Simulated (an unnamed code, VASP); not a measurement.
One calculation of InP, two programs

INCAR

```
SYSTEM = InP
ALGO = Normal
EDIFF = 1E-7
EDIFFG = -0.04
ENCUT = 600
GGA = PE
IBRION = 2
ISIF = 3
ISMEAR = 0
LASPH = .True.
LCHARG = .False.
LREAL = .False.
LWAVE = .False.
NELM = 100
NSW = 90
PREC = Accurate
SIGMA = 0.1
```

The input KPOINTS:

```
k-points
0
Gamma
  6 6 6
  0 0 0
```

The input POSCAR:

```
InP
1.0
    3.2794246000      0.0000000000      0.0000000000
   -1.6397123000      2.8400650100      0.0000000000
    0.0000000000      0.0000000000      3.0876038900
In P
1 1
Direct
    0.0000000000      0.0000000000      0.0000000000
    0.0000000000      0.0000000000      0.5000000000
```

Input for the unnamed code:

```yaml
crystal:
  lattice:
    - [3.2794246, 0.0, 0.0]
    - [-1.6397123, 2.84006501, 0.0]
    - [0.0, 0.0, 3.08760389]
  atoms:
    - { symbol: In, position: [0.0, 0.0, 0.0] }
    - { symbol: P, position: [0.0, 0.0, 0.5] }
basis:
  ecutwfc: 420
kpoints:
  mp_grid: { grid: [6, 6, 6] }
hamiltonian:
  xc: pbe
scf:
  occupations: { method: gaussian, width: 0.1 }
  lower_state_search: "off"
output:
  forces: true
  stress: true
  eigenvalues: true
relax:
  adjacent_minimum: "off"
  f_tol: 0.04
  max_steps: 70
  cell: { stress_tol: 0.4 }
```

Alike in both runs: task relaxation of cell and atoms; functional PBE; k mesh 6 × 6 × 6; occupations gaussian, width 0.1 eV; no spin polarisation.

|  | VASP | unnamed code |
| --- | --- | --- |
| version | VASP 6.6.1 | unnamed code |
| potentials or method | VASP PAW PBE potentials, release 64 (In_d, P), cutoff 600 eV | scalar-relativistic, plane waves, PAW |
| valence electrons in the cell | 18 | 18 |

```tsv
	VASP	unnamed code	unnamed code less VASP
gap on the k mesh at the Fermi level, each at its own relaxed structure (eV)	none	none	-
relaxed volume (Å³/atom)	20.87	21.03	+0.162
relaxed length of the cell vector where the two differ most in proportion (Å)	5.334	5.367	+0.0338
```

A gap of «none» marks a metal or a gap that the smearing closes.

The k mesh is coarse, so the values compare programs but aren't converged. Noted on VASP's run: the volume moved by over 15 %.

Time and hardware:

- unnamed code: 25 s of wall time on 1 thread of an Arm Neoverse V1, started by `dft run input.yaml --threads 1 --pin off --max-ram 2560MiB --backend cpu --events-out ev --progress --plain --runs-dir out`.

Each time is that of a single run on a shared host, so it is rough. The unnamed code's time covers its whole relaxation, of 23 steps. The unnamed code was a development build.
